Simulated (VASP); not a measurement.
Set up this calculation in VASP 6.6.1, as the native input.

```
Task                   : single point
Functional             : PBEsol
Potentials or basis    : VASP PAW PBE potentials, release 64 (Ti_sv, Si)
Cutoff                 : 520 eV
k mesh                 : 24 × 24 × 24
Occupations            : gaussian, width 0.15 eV
Spin                   : no spin polarisation
Dipole correction      : no
Further INCAR settings : ALGO = Normal; EDIFF = 1e-06; NBANDS = 17
```

The structure of TiSi2 lies in POSCAR:

```
TiSi2
1.0
   -1.4871356700      1.7175482079      4.0555816653
    1.4871356700     -1.7175482079      4.0555816653
    1.4871356700      1.7175482079     -4.0555816653
Ti Si
1 2
Direct
    0.0000000000      0.0000000000      0.0000000000
    0.3303789146      0.3303789146      0.0000000000
    0.6696210854      0.6696210854      0.0000000000
```

This cell differs from its parent crystal: ratio of the length along z to the lengths across it x 0.96, volume and fractional coordinates fixed.

One way to write it, as run:

INCAR

```
SYSTEM = TiSi2
ALGO     = Normal         ! electronic algorithm
EDIFF    = 1E-6           ! SCF threshold, eV
ENCUT    = 520            ! plane-wave cutoff, eV
GGA      = PS             ! functional
ISIF     = 2              ! what is computed and relaxed
ISMEAR   = 0              ! smearing method
LASPH    = .TRUE.         ! aspherical terms in the spheres
LCHARG   = .TRUE.         ! write CHGCAR
LELF     = .TRUE.         ! ELF
LREAL    = .FALSE.        ! projectors in reciprocal space
LVHAR    = .TRUE.       
LWAVE    = .FALSE.        ! write WAVECAR
NBANDS   = 17             ! bands
NELM     = 80             ! most SCF steps
PREC     = Accurate       ! precision mode
SIGMA    = 0.15           ! smearing width, eV
```

KPOINTS

```
k-points
0
G
  24 24 24
  0 0 0
```

Potentials or basis: VASP PAW PBE potentials, release 64 (Ti_sv, Si).

Run with:

```console
$ cat potpaw_PBE.64/Ti_sv/POTCAR potpaw_PBE.64/Si/POTCAR > POTCAR
$ mpirun -np 1 vasp_std > vasp.out
```

Results of the run:

```json
{
 "Pressure": "0.6 GPa",
 "Largest force": "0.094 eV/Å",
 "Band gap on the k mesh": "zero (bands 10 and 11 overlap by 2.31 eV)"
}
```

Caveat: the stress differs along the axes, from -2 to 6 GPa; the PAW data sets were made with another functional, which shifts forces and pressure a little.

It took 66 min on 1 thread of Intel Xeon 8259CL (shared host), peak memory 1.3 GiB.
